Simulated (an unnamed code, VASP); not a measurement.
# One calculation of GaSb, two programs

```
Ga Sb
1.0
     0.01751    3.03735    3.01516
     3.03735    0.01751    3.01516
     3.05486    3.05486    0.00000
Ga Sb
1 1
Direct
  0.00086 0.00086 0.99914
  0.24914 0.24914 0.25086
```

Change from the starting cell: strained cell.

Alike in both runs: functional LDA; k mesh 10 × 10 × 10; occupations gaussian, width 0.1 eV; no spin polarisation.

The unnamed code relaxed the structure, and its values are those at the end. VASP's run is a single point on that final structure, the one shown.

|  | VASP | unnamed code |
| --- | --- | --- |
| version | VASP 6.6.1 | unnamed code |
| potentials or method | VASP PAW LDA potentials, release 64 (Ga_d, Sb) | scalar-relativistic, plane waves, PAW |
| plane-wave cutoff (eV) | 500 | 420 |
| valence electrons in the cell | 18 | 28 |

```csv
,VASP,unnamed code,unnamed code less VASP
pressure (GPa),-0.1,-0.3,-0.18
```

LDA's correlation is that of Perdew and Zunger in VASP and of Perdew and Wang (1992) in the unnamed code. VASP's potentials hold 18 valence electrons a cell and the unnamed code's 28, so a difference there can come from the potentials and not from the codes. The unnamed code's warnings: stress scf threshold loose.

Neither program's run includes spin-orbit coupling.

Time and hardware:

- unnamed code: 5.2 s of wall time on 4 threads of an Intel Xeon 6975P-C (Granite Rapids), started by `dft run input.yaml --threads 4 --pin off --max-ram 8192MiB --backend cpu --events-out ev --progress --plain --runs-dir out`.

Each time is that of a single run on a shared host, so it is rough. The unnamed code's time covers its whole relaxation, of 3 steps. The unnamed code was a development build.
